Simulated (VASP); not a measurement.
Wanted: the native input for a VASP 6.6.1 run.

```yaml
Task: single point
Functional: PBE
Potentials_or_basis: VASP PAW PBE potentials, release 64 (Mg, F)
Cutoff: 520 eV
k_mesh: 3 × 3 × 3
Occupations: methfessel-paxton, width 0.15 eV
Spin: no spin polarisation
Dipole_correction: no
Further_INCAR_settings: ALGO = Normal; EDIFF = 1e-07; NBANDS = 44
```

The structure of MgF2 lies in POSCAR:

```
MgF2
1.0
    4.6323450000      0.0333360000      0.9181560000
   -0.6022650000      4.9411500000      0.1744930000
    0.1753570000      0.1646010000      5.3930130000
Mg F
4 8
Direct
    0.6410571721      0.4572881849      1.0107362849
    0.6433551509      0.8673560951      0.5865246461
    0.0966432135      0.0062465230      1.0430513479
    0.3361929349      0.1601099059      0.4737189363
    0.3164304819      0.8327463812      0.2792066402
    1.0642028972      0.1876518547      0.4000933782
    0.9281952501      0.3003513638      0.7532490189
    0.5563317148      0.6814731221     -0.1104719368
    0.7130043135      1.2028141594      0.1545926480
    0.4706235505      0.4265821047      0.6027978372
    0.2254285372      0.7761414801      0.6617191875
    0.0206233829      0.4985486924      0.1646686667
```

These files were run (other wordings do the same):

INCAR

```
SYSTEM = MgF2
ALGO     = Normal         ! electronic algorithm
EDIFF    = 1E-7           ! SCF threshold, eV
ENCUT    = 520            ! plane-wave cutoff, eV
GGA      = PE             ! functional
ISIF     = 2              ! what is computed and relaxed
ISMEAR   = 1              ! smearing method
LASPH    = .True.         ! aspherical terms in the spheres
LCHARG   = .True.         ! write CHGCAR
LELF     = .True.         ! ELF
LREAL    = .False.        ! projectors in reciprocal space
LVHAR    = .True.       
LWAVE    = .False.        ! write WAVECAR
NBANDS   = 44             ! bands
NELM     = 100            ! most SCF steps
PREC     = Accurate       ! precision mode
SIGMA    = 0.15           ! smearing width, eV
```

KPOINTS

```
k-points
0
Gamma
  3 3 3
  0 0 0
```

Potentials or basis: VASP PAW PBE potentials, release 64 (Mg, F).

The run is started by

```console
$ cat potpaw_PBE.64/Mg/POTCAR potpaw_PBE.64/F/POTCAR > POTCAR
$ mpirun -np 1 vasp_std > vasp.out
```

Results of the run:

The pressure is 53.4 GPa and the largest force is 20.610 eV/Å. The band gap on the k mesh is 1.18 eV, indirect (least direct gap 1.19 eV).

Caveat: the k points lie up to 0.46 Å⁻¹ apart.

Wall time 48 s on 1 thread of Intel(R) Xeon(R) 6975P-C (Granite Rapids), with other jobs on the host, peak memory 0.24 GiB.
